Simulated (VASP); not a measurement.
A run of VASP 6.6.1:

INCAR

```
SYSTEM = Y4I
  PREC = Accurate
  ENCUT = 600
  EDIFF = 1E-6
  ISMEAR = 0
  SIGMA = 0.1
  LREAL = .False.
  LASPH = .True.
  NELM = 100
  ALGO = Normal
  ISIF = 3
  LWAVE = .False.
  LCHARG = .False.
  GGA = PE
  IBRION = 2
  NSW = 90
  EDIFFG = -0.04
```

KPOINTS

```
Automatic mesh
0
Gamma
  6 6 6
  0 0 0
```

POSCAR

```
Y4I
1.0
   -2.5203669500      2.5203669500      4.8013727400
    2.5203669500     -2.5203669500      4.8013727400
    2.5203669500      2.5203669500     -4.8013727400
Y I
4 1
Direct
    0.7556089200      0.7556089200      0.0000000000
    0.5000000000      0.0000000000      0.5000000000
    0.0000000000      0.5000000000      0.5000000000
    0.2443910800      0.2443910800      0.0000000000
    0.0000000000      0.0000000000      0.0000000000
```

Potentials or basis: VASP PAW PBE potentials, release 64 (Y_sv, I).

Launch:

```sh
$ cat potpaw_PBE.64/Y_sv/POTCAR potpaw_PBE.64/I/POTCAR > POTCAR
$ mpirun -np 1 vasp_std > vasp.out
```

Hardware: 1 thread of Intel(R) Xeon(R) Platinum 8488C (Sapphire Rapids), with other jobs on the host.

Problem. How long does it take, and how much memory?

Solution. Wall time 32 min on 1 thread of Intel(R) Xeon(R) Platinum 8488C (Sapphire Rapids), on a shared host, peak memory 0.45 GiB. Counts: scf iterations 172, k points 30, ion steps 17.
